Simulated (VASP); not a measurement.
# AlGa3As4 (Amm2) in VASP: settings compared

The runs below take AlGa3As4 through band structure, with PBEsol, TB-mBJ.

All numbers are computed with VASP 6.6.1; they aren't measurements. Logs are shortened: lines on timing, memory, paths and dates and some standing lists are left out, and cuts for length are marked.

**1. The cell of the first run**

Symmetry: Amm2, No. 38, orthorhombic system. The conventional cell has a = 4.008 Å, b = 8.017 Å, c = 11.336 Å, α = 90.00°, β = 90.00°, γ = 90.00°. Within 3.2 Å of Al (site symmetry mm2) lie 4 As at 2.45 to 2.46 Å. Ga (site symmetry m) has 4 As at 2.45 to 2.46 Å within 3.2 Å. Ga (site symmetry mm2) has 4 As at 2.45 to 2.46 Å within 3.2 Å. As (site symmetry m) has 3 Ga at 2.45 Å and 1 Al at 2.46 Å within 3.2 Å. As (site symmetry mm2) has 4 Ga at 2.46 Å within 3.2 Å. As (site symmetry mm2) has 2 Ga at 2.45 Å and 2 Al at 2.45 Å within 3.2 Å.

**2. Band structure, PBEsol**

File INCAR:

```
PREC     = Accurate       # precision mode
ENCUT    = 520            # plane-wave cutoff, eV
EDIFF    = 1E-7           # SCF threshold, eV
ISMEAR   = 0              # smearing method
SIGMA    = 0.03           # smearing width, eV
LREAL    = False          # projectors in reciprocal space
LASPH    = True           # aspherical terms in the spheres
NELM     = 80             # most SCF steps
ALGO     = Normal         # electronic algorithm
ISIF     = 2              # what is computed and relaxed
LWAVE    = False          # write WAVECAR
LCHARG   = False          # write CHGCAR
GGA      = PS             # functional
NBANDS   = 76             # bands
ICORELEVEL= 1            
KPAR     = 4
```

File KPOINTS:

```
regular mesh
0
Gamma
  6 6 6
```

File POSCAR:

```
AlGa3As4                                
1.0
   -5.6685454392      5.6685454392      0.0000000000
   -5.6685671396     -0.0000217005      5.6678114552
    0.0000217005      5.6685671396      5.6678114552
  Al              Ga              As            
     2     6     8
Direct
     0.0002247072836741    0.9997752927163258    0.9997752927163258
     0.5002247072836742    0.9997752927163258    0.9997752927163258
     0.0000010609717054    0.5002642153653285    0.9997336626912678
     0.0000010609717054    0.9997336626912678    0.5002642153653285
     0.5000010609717054    0.5002642153653285    0.9997336626912678
     0.5000010609717054    0.9997336626912678    0.5002642153653285
     0.9998517478162511    0.5001482521837489    0.5001482521837489
     0.4998517478162511    0.5001482521837489    0.5001482521837489
     0.8749727129651700    0.8749767146731949    0.3750778593964652
     0.3749727129651700    0.8749767146731949    0.3750778593964652
     0.8749902470628604    0.3750097529371396    0.3750097529371396
     0.8749857499634708    0.8750142500365292    0.8750142500365292
     0.3749902470628604    0.3750097529371396    0.3750097529371396
     0.3749857499634708    0.8750142500365292    0.8750142500365292
     0.8749727129651700    0.3750778593964652    0.8749767146731949
     0.3749727129651700    0.3750778593964652    0.8749767146731949
```

File KPOINTS_OPT:

```
explicit points
6
Reciprocal
 0.0000000000  0.0000000000  0.0000000000 1
 0.3750000000  0.3750000000  0.7500000000 1
 0.5000000000  0.5000000000  0.5000000000 1
 0.6250000000  0.2500000000  0.6250000000 1
 0.5000000000  0.2500000000  0.7500000000 1
 0.5000000000  0.0000000000  0.5000000000 1
```

Potentials or basis: VASP PAW PBE potentials, release 64 (Al, Ga_d, As).

On the command line:

```bash
$ cat potpaw_PBE.64/Al/POTCAR potpaw_PBE.64/Ga_d/POTCAR potpaw_PBE.64/As/POTCAR > POTCAR
$ mpirun -np 4 vasp_std > vasp.out
```

OUTCAR:

```text
PREC = Accurate
   ENCUT = 520
   EDIFF = 1E-7
   ISMEAR = 0
   LREAL = False
   LASPH = True
   NELM = 80
   ISIF = 2
   GGA = PS

 ion  position               nearest neighbor table
   1  0.000  1.000  1.000-  12 2.45  14 2.45   9 2.46  15 2.46
   2  0.500  1.000  1.000-  14 2.45  12 2.45  10 2.46  16 2.46
   3  0.000  0.500  1.000-  12 2.45  15 2.45  16 2.45  11 2.46
   4  0.000  1.000  0.500-  12 2.45   9 2.45  10 2.45  11 2.46
   5  0.500  0.500  1.000-  14 2.45  16 2.45  15 2.45  13 2.46
   6  0.500  1.000  0.500-  14 2.45  10 2.45   9 2.45  13 2.46
[... 8 lines left out ...]
  15  0.875  0.375  0.875-   7 2.45   3 2.45   5 2.45   1 2.46
  16  0.375  0.375  0.875-   8 2.45   5 2.45   3 2.45   2 2.46

  LATTYP: Found a body centered tetragonal cell.
 ALAT       =     8.0165952172
 C/A-ratio  =     1.4140196185

  Lattice vectors:

 A1 = (   5.6685671396,   0.0000217005,  -5.6678114552)
 A2 = (  -5.6685671397,  -0.0000217004,  -5.6678114552)
 A3 = (   0.0000217005,   5.6685671396,   5.6678114552)

Analysis of symmetry for initial positions (statically):
=====================================================================
 Subroutine PRICEL returns following result:

  LATTYP: Found a base centered orthorhombic cell.
 ALAT       =     8.0165952172
 B/A-ratio  =     1.4140196185
 C/A-ratio  =     0.4999961718

  Lattice vectors:

 A1 = (  -2.8342944201,  -2.8342944200,  -5.6678114552)
 A2 = (  -2.8342944200,  -2.8342944201,   5.6678114552)
 A3 = (  -2.8342727196,   2.8342727196,   0.0000000000)

   2 primitive cells build up your supercell.

 Routine SETGRP: Setting up the symmetry group for a
 body centered tetragonal supercell.

 Subroutine GETGRP returns: Found  4 space group operations
 (whereof  4 operations were pure point group operations)
 out of a pool of 16 trial point group operations.

The static configuration has the point symmetry C_2v.

Analysis of symmetry for dynamics (positions and initial velocities):
=====================================================================
 Subroutine PRICEL returns following result:

  LATTYP: Found a base centered orthorhombic cell.
 ALAT       =     8.0165952172
 B/A-ratio  =     1.4140196185
 C/A-ratio  =     0.4999961718

  Lattice vectors:

 A1 = (  -2.8342944201,  -2.8342944200,  -5.6678114552)
 A2 = (  -2.8342944200,  -2.8342944201,   5.6678114552)
 A3 = (  -2.8342727196,   2.8342727196,   0.0000000000)

   2 primitive cells build up your supercell.

 Routine SETGRP: Setting up the symmetry group for a
 body centered tetragonal supercell.

 Subroutine GETGRP returns: Found  4 space group operations
 (whereof  4 operations were pure point group operations)
 out of a pool of 16 trial point group operations.

The dynamic configuration has the point symmetry C_2v.

 Subroutine INISYM returns: Found  4 space group operations
 (whereof  4 operations are pure point group operations),
 and found     2 'primitive' translations

----------------------------------------------------------------------------------------

                                     Primitive cell

  volume of cell :     182.1218

  direct lattice vectors                    reciprocal lattice vectors
    -2.834294420 -2.834294420 -5.667811455    -0.088205374 -0.088205374 -0.088217472
    -2.834294420 -2.834294420  5.667811455    -0.088205374 -0.088205374  0.088217472
    -2.834272720  2.834272720  0.000000000    -0.176412099  0.176412099  0.000000000

  length of vectors
     6.941940392  6.941940392  4.008266920     0.152783175  0.152783175  0.249484383

  position of ions in fractional coordinates (direct lattice)
     0.000224707  0.999775293  1.000000000
     0.000266337  0.500264215  0.500000000
     0.499735785  0.999733663  0.500000000
     0.499851748  0.500148252  1.000000000
     0.624922141  0.874976715  1.000000000
     0.624990247  0.375009753  0.500000000
     0.124985750  0.875014250  0.500000000
[... 32 lines left out ...]
     0.000000000  0.000000000  0.000000000

 Subroutine IBZKPT returns following result:
 ===========================================

 Found     46 irreducible k-points:

 Following reciprocal coordinates:
            Coordinates               Weight
  0.000000  0.000000  0.000000      1.000000
  0.166667 -0.000000 -0.000000      4.000000
  0.333333 -0.000000 -0.000000      4.000000
  0.500000  0.000000  0.000000      2.000000
  0.000000  0.166667  0.000000      4.000000
  0.166667  0.166667  0.000000      4.000000
[... 16 lines left out ...]
  0.500000  0.166667  0.166667      4.000000
 -0.333333  0.166667  0.166667      4.000000
 [... further k-points ...]
   k-points           NKPTS =     46   k-points in BZ     NKDIM =     46   number of bands    NBANDS=     76
   number of dos      NEDOS =    301   number of ions     NIONS =     16
   total plane-waves  NPLWV = 216000
   dimension x,y,z NGX =    60 NGY =   60 NGZ =   60
   dimension x,y,z NGXF=   120 NGYF=  120 NGZF=  120
   ions per type =               2   6   8
   NGX,Y,Z   is equivalent  to a cutoff of  12.44, 12.44, 12.44 a.u.
   NGXF,Y,Z  is equivalent  to a cutoff of  24.89, 24.89, 24.89 a.u.
 SYSTEM =  unknown system
   PREC   = accura    normal or accurate (medium, high low for compatibility)
   ISTART =      0    job   : 0-new  1-cont  2-samecut
   ICHARG =      2    charge: 1-file 2-atom 10-const
   ISPIN  =      1    spin polarized calculation?
   LNONCOLLINEAR =      F non collinear calculations
   LSORBIT =      F    spin-orbit coupling
   LASPH  =      T    aspherical Exc in radial PAW
   ENCUT  =  520.0 eV  38.22 Ry    6.18 a.u.  14.91 14.90 14.90*2*pi/ulx,y,z
   NELM   =     80;   NELMIN=  2; NELMDL= -5     # of ELM steps
   EDIFF  = 0.1E-06   stopping-criterion for ELM
   LREAL  =      F    real-space projection
   EDIFFG = 0.1E-05   stopping-criterion for IOM
   NSW    =      0    number of steps for IOM
   IBRION =     -1    ionic relax: 0-MD 1-quasi-New 2-CG
   NFREE  =      0    steps in history (QN), initial steepest desc. (CG)
   ISIF   =      2    stress and relaxation
   ISYM   =      2    0-nonsym 1-usesym 2-fastsym
   POTIM  = 0.5000    time-step for ionic-motion
   TEBEG  =    0.0;   TEEND  =   0.0 temperature during run
   PSTRESS=    0.0 pullay stress
   NELECT =     124.0000    total number of electrons
   NUPDOWN=      -1.0000    fix difference up-down
   EMIN   =  10.00;   EMAX   =-10.00  energy-range for DOS
   EFERMI =   0.00;   METHOD = LEGACY
   ISMEAR =     0;   SIGMA  =   0.03  broadening in eV -4-tet -1-fermi 0-gaus
   EFERMI_NEDOS =   21; number of points for ismear=-14 and -15
   IALGO  =     38    algorithm
   IMIX   =      4    mixing-type and parameters
     AMIX     =   0.40;   BMIX     =  1.00
     AMIX_MAG =   1.60;   BMIX_MAG =  1.00
  volume/ion in A,a.u.               =      22.77       153.63
  Fermi-wavevector in a.u.,A,eV,Ry     =   1.143101  2.160148 17.778470  1.306681
  Thomas-Fermi vector in A             =   2.279797
   LORBIT       =      0    0 simple, 1 ext, 2 COOP (PROOUT), +10 PAW based schemes
   GGA     = PS    functional components
   LHFCALC =     F    Hartree Fock is set to
   AEXX    =    0.0000 exact exchange contribution
   IVDW    =     0    specifies the selected vdW correction
   LEPSILON=     F    determine dielectric tensor
   LRPA    =     F    only Hartree local field effects (RPA)
 non-spin polarized calculation
 Gauss-broadening in eV      SIGMA  =   0.03
  energy-cutoff  :      520.00
  volume of cell :      364.24
 maximum number of plane-waves:      9841
   NGX = 29   NGY = 29   NGZ = 29

 number of electron     123.9999939 magnetization

 Free energy of the ion-electron system (eV)
  ---------------------------------------------------
  ext. energy  EPLUGINS =         0.00000000
  ---------------------------------------------------
  free energy    TOTEN  =       -74.64266118 eV

  energy without entropy =      -74.64266118  energy(sigma->0) =      -74.64266118

 the core state eigenenergies are
   1-  1s  -1502.0986  2s    -99.3763  2p    -60.8326
   2-  1s  -1502.0986  2s    -99.3763  2p    -60.8326
   3-  1s -10220.5494  2s  -1253.9423  2p  -1090.4096  3s   -139.8324  3p    -90.5592

   4-  1s -10220.5494  2s  -1253.9423  2p  -1090.4096  3s   -139.8324  3p    -90.5592

   5-  1s -10220.5494  2s  -1253.9423  2p  -1090.4096  3s   -139.8324  3p    -90.5592
[... 9 lines left out ...]
  10-  1s -11707.9339  2s  -1476.5313  2p  -1293.3549  3s   -180.5261  3p   -123.9069
       3d    -30.9388
  11-  1s -11708.0633  2s  -1476.6493  2p  -1293.4745  3s   -180.6291  3p   -124.0093
       3d    -31.0382
  12-  1s -11707.8044  2s  -1476.4138  2p  -1293.2357  3s   -180.4242  3p   -123.8055
       3d    -30.8405
  13-  1s -11708.0633  2s  -1476.6493  2p  -1293.4745  3s   -180.6291  3p   -124.0093
       3d    -31.0382
  14-  1s -11707.8044  2s  -1476.4138  2p  -1293.2357  3s   -180.4242  3p   -123.8055
       3d    -30.8405
  15-  1s -11707.9339  2s  -1476.5313  2p  -1293.3549  3s   -180.5261  3p   -123.9069
       3d    -30.9388
  16-  1s -11707.9339  2s  -1476.5313  2p  -1293.3549  3s   -180.5261  3p   -123.9069
       3d    -30.9388

 E-fermi :   3.9234     XC(G=0):  -9.5995

 val. band max:        3.7425569946   @ k =   0.0000   0.0000   0.0000
 cond. band min:       4.3783536948   @ k =   0.0000   0.0000   0.0000
 fundamental gap:      0.6357967001
 Fermi energy:         3.9233511107

 k-point     1 :       0.0000    0.0000    0.0000
  band No.  band energies     occupation
      1     -11.0186      2.00000
      2     -11.0161      2.00000
      3     -10.9984      2.00000
      4     -10.9836      2.00000
      5     -10.9750      2.00000
      6     -10.9687      2.00000
[... 1837 lines left out ...]
     73       8.1659      0.00000
     74       8.2589      0.00000

 [... further k-points ...]

 [bands above 74 left out]

------------------------ aborting loop because EDIFF is reached ----------------------------------------

  FORCE on cell =-STRESS in cart. coord.  units (eV):
  Direction    XX          YY          ZZ          XY          YZ          ZX
  --------------------------------------------------------------------------------------
  -------------------------------------------------------------------------------------
  Total        0.0370162      0.0370162      0.0301590     -0.0048635     -0.0000000      0.0000000
  in kB        0.1628211      0.1628211      0.1326585     -0.0213929     -0.0000000      0.0000000
  external PRESSURE =       0.1527669 kB  Pullay stress =       0.0000000 kB

 VOLUME and BASIS-vectors are now :
 -----------------------------------------------------------------------------
  energy-cutoff  :      520.00
  volume of cell :      364.24
      direct lattice vectors                 reciprocal lattice vectors
    -5.668545439  5.668545439  0.000000000    -0.088206050  0.088206050 -0.088217472
    -5.668567140 -0.000021701  5.667811455    -0.088205374 -0.088205374  0.088217472
     0.000021701  5.668567140  5.667811455     0.088205374  0.088205374  0.088217472

 POSITION                                       TOTAL-FORCE (eV/Angst)
 -----------------------------------------------------------------------------------
     -5.66855      5.66855     11.33308        -0.000000      0.000000     -0.003747
     -8.50282      8.50282     11.33308        -0.000000      0.000000     -0.003747
     -2.83577      5.66705      8.50171        -0.002277     -0.002277     -0.000144
     -5.66705      2.83577      8.50171         0.002277      0.002277     -0.000144
     -5.67004      8.50133      8.50171        -0.002277     -0.002277     -0.000144
     -8.50133      5.67004      8.50171         0.002277      0.002277     -0.000144
[... 8 lines left out ...]
     -7.08596      9.91968      7.08507         0.001168      0.001168      0.000178
     -4.25168      7.08541      7.08507         0.001168      0.001168      0.000178
 -----------------------------------------------------------------------------------
    total drift:                                0.000002     -0.000002      0.000466

  FREE ENERGIE OF THE ION-ELECTRON SYSTEM (eV)
  ---------------------------------------------------
  free  energy   TOTEN  =       -74.6426611820 eV

  energy  without entropy=      -74.6426611820  energy(sigma->0) =      -74.64266118
```

Wall time 6.5 min (4 MPI ranks of AMD EPYC 9R45 (Zen 5), shared host); peak memory 1.5 GiB.

Results:

```yaml
Free_energy: -74.6427 eV
Pressure: 0.0 GPa
Largest_force: 0.004 eV/Å
Band_gap_on_the_k_mesh: 0.64 eV
Band_gap_along_the_path: 0.64 eV
```

Forces on the atoms (eV/Å):
```
Al   0.000  0.000 -0.004
Al   0.000  0.000 -0.004
Ga  -0.002 -0.002  0.000
Ga   0.002  0.002  0.000
Ga  -0.002 -0.002  0.000
Ga   0.002  0.002  0.000
Ga   0.000  0.000  0.003
Ga   0.000  0.000  0.003
As  -0.001 -0.001  0.000
As  -0.001 -0.001  0.000
As   0.000  0.000  0.000
As   0.000  0.000  0.000
As   0.000  0.000  0.000
As   0.000  0.000  0.000
As   0.001  0.001  0.000
As   0.001  0.001  0.000
```

Core levels (eV, on the scale of the bands):
```csv
atom,levels
1 Al,"1s -1502.1, 2s -99.4, 2p -60.8"
2 Al,"1s -1502.1, 2s -99.4, 2p -60.8"
3 Ga,"1s -10220.5, 2s -1253.9, 2p -1090.4, 3s -139.8, 3p -90.6"
4 Ga,"1s -10220.5, 2s -1253.9, 2p -1090.4, 3s -139.8, 3p -90.6"
5 Ga,"1s -10220.5, 2s -1253.9, 2p -1090.4, 3s -139.8, 3p -90.6"
6 Ga,"1s -10220.5, 2s -1253.9, 2p -1090.4, 3s -139.8, 3p -90.6"
```

Caveat: the PAW data sets were made with another functional, which shifts forces and pressure a little.

**3. Band structure, PBEsol, spin-orbit coupling, no magnetisation**

Changes to INCAR since step 2:

```diff
@@ -12,5 +12,8 @@
 LCHARG   = False          # write CHGCAR
+MAGMOM   = 0 0 0 0 0 0 0 0 0 0 0 0 0 0 0 0 0 0 0 0 0 0 0 0 0 0 0 0 0 0 0 0 0 0 0 0 0 0 0 0 0 0 0 0 0 0 0 0 # initial moments
+LORBIT   = 11             # projections on sites
+LSORBIT  = True           # spin-orbit coupling
+GGA_COMPAT= False        
 GGA      = PS             # functional
-NBANDS   = 76             # bands
-ICORELEVEL= 1            
+NBANDS   = 152            # bands
 KPAR     = 4
```

File KPOINTS:

```
regular mesh
0
Gamma
  4 4 4
```

POSCAR is that of step 2.

KPOINTS_OPT is that of step 2.

Potentials or basis: VASP PAW PBE potentials, release 64 (Al, Ga_d, As).

On the command line:

```bash
$ cat potpaw_PBE.64/Al/POTCAR potpaw_PBE.64/Ga_d/POTCAR potpaw_PBE.64/As/POTCAR > POTCAR
$ mpirun -np 4 vasp_ncl > vasp.out
```

It took 21 min on 4 MPI ranks of AMD EPYC 9R45 (Zen 5), shared host; peak memory 3.3 GiB.

It converged, with:

| Quantity | Value |
| --- | --- |
| Free energy | -74.7409 eV |
| Pressure | 0.0 GPa |
| Largest force | 0.004 eV/Å |
| Valence electrons inside the program's atomic spheres | Al 0.78; Ga 11.67; As 2.85, 2.83, 2.87 (each value once) |

Forces on the atoms (eV/Å):
```
Al   0.000  0.000 -0.004
Al   0.000  0.000 -0.004
Ga  -0.003 -0.003  0.000
Ga   0.003  0.003  0.000
Ga  -0.003 -0.003  0.000
Ga   0.003  0.003  0.000
Ga   0.000  0.000  0.004
Ga   0.000  0.000  0.004
As  -0.002 -0.002 -0.001
As  -0.002 -0.002 -0.001
As   0.000  0.000  0.000
As   0.000  0.000  0.002
As   0.000  0.000  0.000
As   0.000  0.000  0.002
As   0.002  0.002 -0.001
As   0.002  0.002 -0.001
```

Caveat: the PAW data sets were made with another functional, which shifts forces and pressure a little.

(Part 1 of 2 ends here.)
